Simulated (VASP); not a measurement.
A run of VASP 6.6.1:

File POSCAR:

```
MgO
1.0
    2.9230552965      0.0000000000      0.0000000000
   -1.4615276482      2.5314401434      0.0000000000
    0.0000000000      0.0000000000      5.0921016473
Mg O
2 2
Direct
    0.0000000000      0.0000000000      0.0000000000
    0.0000000000      0.0000000000      0.5000000000
    0.3333333333      0.6666666667      0.2500000000
    0.6666666667      0.3333333333      0.7500000000
```

The input INCAR.step1:

```
SYSTEM = MgO
  PREC = Accurate
  ENCUT = 660
  ISMEAR = 0
  SIGMA = 0.01
  LREAL = .False.
  LASPH = .True.
  NELM = 120
  NBANDS = 16
  GGA = PE
  ALGO = Normal
  EDIFF = 1E-5
  LWAVE = .True.
  LCHARG = .False.
  GGA_COMPAT = .False.
```

INCAR.step2

```
SYSTEM = MgO
  PREC = Accurate
  ENCUT = 660
  EDIFF = 1E-6
  ISMEAR = 0
  SIGMA = 0.01
  LREAL = .False.
  LASPH = .True.
  NELM = 120
  ALGO = Normal
  ISIF = 2
  LWAVE = .False.
  LCHARG = .False.
  METAGGA = R2SCAN
  LMIXTAU = .True.
  NBANDS = 16
  ISTART = 1
  GGA_COMPAT = .False.
```

The input KPOINTS:

```
Automatic mesh
0
Gamma
  6 6 2
  0 0 0
```

Potentials or basis: VASP PAW PBE potentials, release 64 (Mg, O).

The run is started by

```console
$ cat potpaw_PBE.64/Mg/POTCAR potpaw_PBE.64/O/POTCAR > POTCAR
$ cp INCAR.step1 INCAR
$ mpirun -np 1 vasp_std > vasp.out
$ cp INCAR.step2 INCAR
$ mpirun -np 1 vasp_std > vasp.out
```

Hardware: 1 thread of Intel Xeon 8259CL (shared host).

Estimate the wall time of this run.

Run time: 75 s on 1 thread of Intel Xeon 8259CL, on a shared host, peak memory 0.18 GiB. Counts: k points 14.
